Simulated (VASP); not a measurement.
# PdSO: single point with LDA

PdSO, a slab with vacuum:

```xyz
3
Lattice="3.2895 0.0000 0.0000 -1.6448 2.8488 0.0000 0.0000 0.0000 29.1641" Properties=species:S:1:pos:R:3 pbc="T T T"
Pd    0.0000    0.0000    9.1005
O     0.0000    1.8992   10.0620
S     1.6448    0.9496    7.8376
```

| Item | Value |
| --- | --- |
| Program | VASP 6.6.1 |
| Task | single point |
| Functional | LDA |
| Potentials or basis | VASP PAW LDA potentials, release 64 (Pd, O, S) |
| Cutoff | 520 eV |
| k mesh | 12 × 12 × 1 |
| Occupations | gaussian, width 0.01 eV |
| Spin | no spin polarisation |

The largest force is 0.626 eV/Å and the band gap on the k mesh is 0.77 eV, indirect (least direct gap 1.28 eV).

Forces in eV/Å, atoms in the order of the input:
```
Pd   0.000  0.000 -0.181
O    0.000  0.000 -0.445
S    0.000  0.000  0.626
```

Levels at points of the mesh, in eV from the valence-band top:
```
           k point  band 9  band 10  band 11  band 12  band 13  band 14
(0.00, 0.00, 0.00)   -0.59    -0.59    -0.29     2.76     2.76     5.18
(0.50, 0.00, 0.00)   -1.89    -1.68    -0.96     1.93     2.42     6.70
```

Run time: 73 s on 1 thread of Intel(R) Xeon(R) 6975P-C (Granite Rapids), with other jobs on the host, peak memory 0.33 GiB.
